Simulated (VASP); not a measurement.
# Tm3BF (Pm-3m) in VASP: a series of runs, part 2 of 2

VASP 6.6.1.

### Step 3. Relaxation of cell and atoms, PBE

This run uses another cell than the first one, of 18.72 Å³/atom.

INCAR

```
SYSTEM = Tm3BF
PREC = Accurate
ENCUT = 600
EDIFF = 1E-7
ISMEAR = 0
SIGMA = 0.1
LREAL = .FALSE.
LASPH = .TRUE.
NELM = 200
ALGO = Normal
ISIF = 3
LWAVE = .FALSE.
LCHARG = .FALSE.
GGA = PE
IBRION = 2
NSW = 100
EDIFFG = -0.01
GGA_COMPAT = .FALSE.
NELMIN = 4
LMAXMIX = 6
```

KPOINTS

```
regular mesh
0
G
  8 8 8
  0 0 0
```

POSCAR

```
Tm3BF
1.0
    4.5407645971      0.0000000000      0.0000000000
    0.0000000000      4.5407645971      0.0000000000
    0.0000000000      0.0000000000      4.5407645971
Tm B F
3 1 1
Direct
    0.5000000000      0.0000000000      0.0000000000
    0.0000000000      0.5000000000      0.0000000000
    0.0000000000      0.0000000000      0.5000000000
    0.5000000000      0.5000000000      0.5000000000
    0.0000000000      0.0000000000      0.0000000000
```

Potentials or basis: VASP PAW PBE potentials, release 64 (Tm, B, F).

Run with:

```bash
$ cat potpaw_PBE.64/Tm/POTCAR potpaw_PBE.64/B/POTCAR potpaw_PBE.64/F/POTCAR > POTCAR
$ mpirun -np 1 vasp_std > vasp.out
```

OUTCAR:

```text
SYSTEM = Tm3BF
   PREC = Accurate
   ENCUT = 600
   EDIFF = 1E-7
   ISMEAR = 0
   LREAL = .FALSE.
   LASPH = .TRUE.
   NELM = 200
   ISIF = 3
   GGA = PE
   IBRION = 2
   NSW = 100
   EDIFFG = -0.01
   NELMIN = 4

 ion  position               nearest neighbor table
   1  0.500  0.000  0.000-   5 2.27   5 2.27   2 3.21   3 3.21   2 3.21   2 3.21   3 3.21   3 3.21
                             3 3.21   2 3.21
   2  0.000  0.500  0.000-   5 2.27   5 2.27   1 3.21   3 3.21   1 3.21   3 3.21   3 3.21   3 3.21
                             1 3.21   1 3.21
   3  0.000  0.000  0.500-   5 2.27   5 2.27   1 3.21   1 3.21   2 3.21   2 3.21   2 3.21   2 3.21
                             1 3.21   1 3.21
   4  0.500  0.500  0.500-
   5  0.000  0.000  0.000-   1 2.27   2 2.27   3 2.27   3 2.27   2 2.27   1 2.27

  LATTYP: Found a simple cubic cell.
 ALAT       =     4.5407645971

  Lattice vectors:

 A1 = (   4.5407645971,   0.0000000000,   0.0000000000)
 A2 = (   0.0000000000,   4.5407645971,   0.0000000000)
 A3 = (   0.0000000000,   0.0000000000,   4.5407645971)

Analysis of symmetry for initial positions (statically):
=====================================================================
 Subroutine PRICEL returns:
 Original cell was already a primitive cell.

 Routine SETGRP: Setting up the symmetry group for a
 simple cubic supercell.

 Subroutine GETGRP returns: Found 48 space group operations
 (whereof 48 operations were pure point group operations)
 out of a pool of 48 trial point group operations.

The static configuration has the point symmetry O_h .

Analysis of symmetry for dynamics (positions and initial velocities):
=====================================================================
 Subroutine PRICEL returns:
 Original cell was already a primitive cell.

 Routine SETGRP: Setting up the symmetry group for a
 simple cubic supercell.

 Subroutine GETGRP returns: Found 48 space group operations
 (whereof 48 operations were pure point group operations)
 out of a pool of 48 trial point group operations.

The dynamic configuration has the point symmetry O_h .

 Subroutine INISYM returns: Found 48 space group operations
 (whereof 48 operations are pure point group operations),
 and found     1 'primitive' translations

----------------------------------------------------------------------------------------

                                     Primitive cell

  volume of cell :      93.6240

  direct lattice vectors                    reciprocal lattice vectors
     4.540764597  0.000000000  0.000000000     0.220227228  0.000000000  0.000000000
     0.000000000  4.540764597  0.000000000     0.000000000  0.220227228  0.000000000
     0.000000000  0.000000000  4.540764597     0.000000000  0.000000000  0.220227228

  length of vectors
     4.540764597  4.540764597  4.540764597     0.220227228  0.220227228  0.220227228

  position of ions in fractional coordinates (direct lattice)
     0.500000000  0.000000000  0.000000000
     0.000000000  0.500000000  0.000000000
     0.000000000  0.000000000  0.500000000
     0.500000000  0.500000000  0.500000000
     0.000000000  0.000000000  0.000000000

  ion indices of the primitive-cell ions
   primitive index   ion index
                 1           1
                 2           2
                 3           3
                 4           4
                 5           5

----------------------------------------------------------------------------------------

 KPOINTS: regular mesh

Automatic generation of k-mesh.
 Grid dimensions read from file:
 generate k-points for:    8    8    8

 Generating k-lattice:

  Cartesian coordinates                     Fractional coordinates (reciprocal lattice)
     0.027528403  0.000000000  0.000000000     0.125000000  0.000000000  0.000000000
     0.000000000  0.027528403  0.000000000     0.000000000  0.125000000  0.000000000
     0.000000000  0.000000000  0.027528403     0.000000000  0.000000000  0.125000000

  Length of vectors
     0.027528403  0.027528403  0.027528403

  Shift w.r.t. Gamma in fractional coordinates (k-lattice)
     0.000000000  0.000000000  0.000000000

 Subroutine IBZKPT returns following result:
 ===========================================

 Found     35 irreducible k-points:

 Following reciprocal coordinates:
            Coordinates               Weight
  0.000000  0.000000  0.000000      1.000000
  0.125000  0.000000  0.000000      6.000000
  0.250000  0.000000  0.000000      6.000000
  0.375000  0.000000  0.000000      6.000000
  0.500000  0.000000  0.000000      3.000000
  0.125000  0.125000  0.000000     12.000000
[... 16 lines left out ...]
  0.375000  0.375000  0.125000     24.000000
  0.500000  0.375000  0.125000     24.000000
 [... further k-points ...]
   k-points           NKPTS =     35   k-points in BZ     NKDIM =     35   number of bands    NBANDS=     47
   number of dos      NEDOS =    301   number of ions     NIONS =      5
   total plane-waves  NPLWV =  46656
   dimension x,y,z NGX =    36 NGY =   36 NGZ =   36
   dimension x,y,z NGXF=    72 NGYF=   72 NGZF=   72
   ions per type =               3   1   1
   NGX,Y,Z   is equivalent  to a cutoff of  13.18, 13.18, 13.18 a.u.
   NGXF,Y,Z  is equivalent  to a cutoff of  26.36, 26.36, 26.36 a.u.
 SYSTEM =  Tm3BF
   PREC   = accura    normal or accurate (medium, high low for compatibility)
   ISTART =      0    job   : 0-new  1-cont  2-samecut
   ICHARG =      2    charge: 1-file 2-atom 10-const
   ISPIN  =      1    spin polarized calculation?
   LNONCOLLINEAR =      F non collinear calculations
   LSORBIT =      F    spin-orbit coupling
   LASPH  =      T    aspherical Exc in radial PAW
   ENCUT  =  600.0 eV  44.10 Ry    6.64 a.u.   9.07  9.07  9.07*2*pi/ulx,y,z
   NELM   =    200;   NELMIN=  4; NELMDL= -5     # of ELM steps
   EDIFF  = 0.1E-06   stopping-criterion for ELM
   LREAL  =      F    real-space projection
   EDIFFG = -.1E-01   stopping-criterion for IOM
   NSW    =    100    number of steps for IOM
   IBRION =      2    ionic relax: 0-MD 1-quasi-New 2-CG
   NFREE  =      1    steps in history (QN), initial steepest desc. (CG)
   ISIF   =      3    stress and relaxation
   ISYM   =      2    0-nonsym 1-usesym 2-fastsym
   POTIM  = 0.5000    time-step for ionic-motion
   TEBEG  =    0.0;   TEEND  =   0.0 temperature during run
   PSTRESS=    0.0 pullay stress
   NELECT =      79.0000    total number of electrons
   NUPDOWN=      -1.0000    fix difference up-down
   EMIN   =  10.00;   EMAX   =-10.00  energy-range for DOS
   EFERMI =   0.00;   METHOD = LEGACY
   ISMEAR =     0;   SIGMA  =   0.10  broadening in eV -4-tet -1-fermi 0-gaus
   EFERMI_NEDOS =   21; number of points for ismear=-14 and -15
   IALGO  =     38    algorithm
   IMIX   =      4    mixing-type and parameters
     AMIX     =   0.40;   BMIX     =  1.00
     AMIX_MAG =   1.60;   BMIX_MAG =  1.00
  volume/ion in A,a.u.               =      18.72       126.36
  Fermi-wavevector in a.u.,A,eV,Ry     =   1.546992  2.923392 32.561269  2.393186
  Thomas-Fermi vector in A             =   2.652149
   LORBIT       =      0    0 simple, 1 ext, 2 COOP (PROOUT), +10 PAW based schemes
   GGA     = PE    functional components
   LHFCALC =     F    Hartree Fock is set to
   AEXX    =    0.0000 exact exchange contribution
   IVDW    =     0    specifies the selected vdW correction
   LEPSILON=     F    determine dielectric tensor
   LRPA    =     F    only Hartree local field effects (RPA)
 conjugate gradient relaxation of ions
 non-spin polarized calculation
 Gauss-broadening in eV      SIGMA  =   0.10
  energy-cutoff  :      600.00
  volume of cell :       93.62
 maximum number of plane-waves:      3138
   NGX = 19   NGY = 19   NGZ = 19

--------------------------------------- Ionic step        1  -------------------------------------------

 number of electron      79.0000064 magnetization

 Free energy of the ion-electron system (eV)
  ---------------------------------------------------
  ext. energy  EPLUGINS =         0.00000000
  ---------------------------------------------------
  free energy    TOTEN  =       -22.03695036 eV

  energy without entropy =      -21.79418875  energy(sigma->0) =      -21.91556956

 E-fermi :   3.2890     XC(G=0): -11.0434

 val. band max:        3.2848377101   @ k =   0.1250   0.0000   0.0000
 cond. band min:       3.2893282794   @ k =   0.1250   0.1250   0.1250
 fundamental gap:      0.0044905692
 Fermi energy:         3.2889813758

 k-point     1 :       0.0000    0.0000    0.0000
  band No.  band energies     occupation
      1     -46.6387      2.00000
      2     -46.4884      2.00000
      3     -46.4884      2.00000
      4     -25.5710      2.00000
      5     -20.8122      2.00000
      6     -20.8122      2.00000
[... 1422 lines left out ...]
  energy  without entropy=      -21.8663098844  energy(sigma->0) =      -21.99514135

--------------------------------------- Ionic step        7  -------------------------------------------

 number of electron      78.9999943 magnetization

 Free energy of the ion-electron system (eV)
  ---------------------------------------------------
  ext. energy  EPLUGINS =         0.00000000
  ---------------------------------------------------
  free energy    TOTEN  =       -22.12404940 eV

  energy without entropy =      -21.86592407  energy(sigma->0) =      -21.99498673

 E-fermi :   2.9679     XC(G=0): -10.6680

 val. band max:        2.9625676689   @ k =   0.1250   0.1250   0.1250
 cond. band min:       2.9714746971   @ k =   0.3750   0.2500   0.2500
 fundamental gap:      0.0089070282
 Fermi energy:         2.9678926141

 k-point     1 :       0.0000    0.0000    0.0000
  band No.  band energies     occupation
      1     -46.9995      2.00000
      2     -46.8901      2.00000
      3     -46.8901      2.00000
      4     -25.4876      2.00000
      5     -21.0393      2.00000
      6     -21.0393      2.00000
[... 1223 lines left out ...]
  FREE ENERGIE OF THE ION-ELECTRON SYSTEM (eV)
  ---------------------------------------------------
  free  energy   TOTEN  =       -22.1240493993 eV

  energy  without entropy=      -21.8659240687  energy(sigma->0) =      -21.99498673

 reached required accuracy - stopping structural energy minimisation
```

Wall time 22 min (1 thread of Intel Xeon 6975P-C (Granite Rapids), shared host); peak memory 0.34 GiB.

Results:

```
Free energy                           : -22.1240 eV
Relaxed volume                        : 20.16 Å³/atom
Relaxed cell                          : a = 4.654 Å, b = 4.654 Å, c = 4.654 Å, α = 90.00°, β = 90.00°, γ = 90.00°
Space group after relaxing (to 0.1 Å) : Pm-3m (No. 221)
Energy gained by relaxing             : 17.4 meV/atom
Ionic steps                           : 7
Pressure after relaxing               : -0.1 GPa
Band gap on the k mesh                : zero (an odd number of electrons rules out a gap without spin polarisation)
```

Step by step:
| step | energy change (eV) | largest force (eV/Å) | pressure (GPa) | volume (Å³) |
| --- | --- | --- | --- | --- |
| 1 | 0.0000 | 0.0000 | 4.68 | 93.62 |
| 2 | -0.0868 | 0.0000 | -0.31 | 101.23 |
| 3 | -0.0869 | 0.0000 | 0.35 | 100.46 |
| 4 | -0.0871 | 0.0000 | 0.20 | 100.86 |
| 5 | -0.0870 | 0.0000 | -0.23 | 101.01 |
| 6 | -0.0870 | 0.0000 | 0.23 | 100.58 |
| 7 | -0.0871 | 0.0000 | -0.08 | 100.81 |

Final structure:
```
Tm B F
1.0
     4.65407    0.00000    0.00000
     0.00000    4.65407    0.00000
     0.00000    0.00000    4.65407
Tm B F
3 1 1
Direct
  0.50000 0.00000 0.00000
  0.00000 0.50000 0.00000
  0.00000 0.00000 0.50000
  0.50000 0.50000 0.50000
  0.00000 0.00000 0.00000
```

Levels at points of the mesh, in eV from the Fermi level:
```tsv
k point	band 36	band 37	band 38	band 39	band 40	band 41	band 42	band 43	band 44	band 45
(0.00, 0.00, 0.00)	-0.10	-0.10	-0.09	-0.09	-0.09	-0.06	-0.06	-0.06	0.46	1.01
(0.50, 0.00, 0.00)	-0.11	-0.10	-0.07	-0.07	0.03	0.03	0.54	1.60	2.45	2.47
(0.50, 0.50, 0.00)	-0.11	-0.10	-0.10	-0.08	-0.06	0.01	1.63	2.05	2.05	2.24
(0.50, 0.50, 0.50)	-0.06	-0.06	-0.03	0.00	0.00	0.00	0.09	0.09	0.09	2.81
```

Caveat: spin-orbit coupling is left out, which moves the levels of the heavy elements; an odd number of electrons without spin polarisation forces a metal; a magnetic or distorted state may lie lower; the run has no spin polarisation; semilocal functionals describe open f shells poorly, which spoils levels, moments and volumes. With open d or f shells a metallic result of PBE can be an artefact of self-interaction; +U or a hybrid may open a gap.
